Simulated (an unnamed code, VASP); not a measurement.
# One calculation of KCl, two programs

```
K Cl
1.0
     0.00000    3.13410    3.13410
     3.13410    0.00000    3.13410
     3.13410    3.13410    0.00000
K Cl
1 1
Direct
  0.00000 0.00000 0.00000
  0.50000 0.50000 0.50000
```

Alike in both runs: task single point; functional LDA; k mesh 6 × 6 × 6; occupations gaussian, width 0.1 eV; no spin polarisation.

```csv
,VASP,unnamed code
version,VASP 6.6.1,unnamed code
potentials or method,"VASP PAW LDA potentials, release 64 (K_sv, Cl)","scalar-relativistic, plane waves, PAW"
plane-wave cutoff (eV),500,420
valence electrons in the cell,16,16
```

|  | VASP | unnamed code | unnamed code less VASP |
| --- | --- | --- | --- |
| gap on the k mesh at the Fermi level (eV) | 4.79 | 4.78 | -0.002 |
| least direct gap on the mesh (eV) | 4.79 | 4.78 | -0.002 |
| pressure (GPa) | -1.8 | -1.8 | -0.03 |

The unnamed code warns that its potentials were made for another functional, while VASP's fit it. LDA's correlation is that of Perdew and Zunger in VASP and of Perdew and Wang (1992) in the unnamed code.

Run times:

|  | VASP | unnamed code |
| --- | --- | --- |
| wall time | not given | 0.81 s |
| run on | 1 core | 2 threads |
| processor | AMD EPYC 7R13 | Intel Xeon Platinum 8488C (Sapphire Rapids) |
| launch command | `mpirun -np 1 vasp_std > vasp.out` | `dft run input.yaml --threads 2 --pin off --max-ram 5120MiB --backend cpu --events-out ev --progress --plain --runs-dir out` |

Each time is that of a single run on a shared host, so it is rough. A run may also have computed things that aren't shown. The unnamed code was a development build.
